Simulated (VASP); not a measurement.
Write the native input for VASP 6.6.1 that does the following.

| Item | Value |
| --- | --- |
| Task | relaxation of cell and atoms |
| Functional | PBE |
| Potentials or basis | VASP PAW PBE potentials, release 64 (K_sv, C) |
| Cutoff | 600 eV |
| k mesh | 7 × 7 × 4 |
| Occupations | gaussian, width 0.2 eV |
| Spin | no spin polarisation |
| Dipole correction | no |
| Further INCAR settings | ALGO = Normal; EDIFF = 1e-07; IBRION = 2; EDIFFG = -0.08; NSW = 36; ISIF = 3 |

The structure of KC lies in POSCAR:

```
KC
1.0
    3.3703296400      0.0000000000      0.0000000000
   -1.6851648200      2.9187910900      0.0000000000
    0.0000000000      0.0000000000      5.3108348700
K C
1 1
Direct
    0.0000000000      0.0000000000      0.5000000000
    0.0000000000      0.0000000000      0.0000000000
```

The cell was generated, and may not be a known phase.

The input as run:

INCAR

```
SYSTEM = KC
PREC     = Accurate       ! precision mode
ENCUT    = 600            ! plane-wave cutoff, eV
EDIFF    = 1E-7           ! SCF threshold, eV
ISMEAR   = 0              ! smearing method
SIGMA    = 0.2            ! smearing width, eV
LREAL    = .False.        ! projectors in reciprocal space
LASPH    = .True.         ! aspherical terms in the spheres
NELM     = 120            ! most SCF steps
ALGO     = Normal         ! electronic algorithm
ISIF     = 3              ! what is computed and relaxed
LWAVE    = .False.        ! write WAVECAR
LCHARG   = .False.        ! write CHGCAR
GGA      = PE             ! functional
IBRION   = 2              ! ionic algorithm
NSW      = 36             ! ionic steps
EDIFFG   = -0.08          ! ionic threshold
GGA_COMPAT= .False.      
NELMIN   = 4
```

KPOINTS

```
regular mesh
0
Gamma
  7 7 4
  0 0 0
```

Potentials or basis: VASP PAW PBE potentials, release 64 (K_sv, C).

The run is started by

```console
$ cat potpaw_PBE.64/K_sv/POTCAR potpaw_PBE.64/C/POTCAR > POTCAR
$ mpirun -np 1 vasp_std > vasp.out
```

It gave:

* Relaxed volume: 25.65 Å³/atom
* Relaxed cell: a = 3.359 Å, b = 3.359 Å, c = 5.251 Å, α = 90.00°, β = 90.00°, γ = 120.00°
* Space group after relaxing (to 0.1 Å): P6/mmm (No. 191)
* Energy gained by relaxing: 2.0 meV/atom
* Ionic steps: 2
* Pressure after relaxing: -0.4 GPa
* Band gap on the k mesh: zero (an odd number of electrons rules out a gap without spin polarisation)

Caveat: an odd number of electrons without spin polarisation forces a metal; a magnetic or distorted state may lie lower.

Wall time 35 s on 1 thread of Intel(R) Xeon(R) Processor (Emerald Rapids) (shared host), peak memory 0.18 GiB.
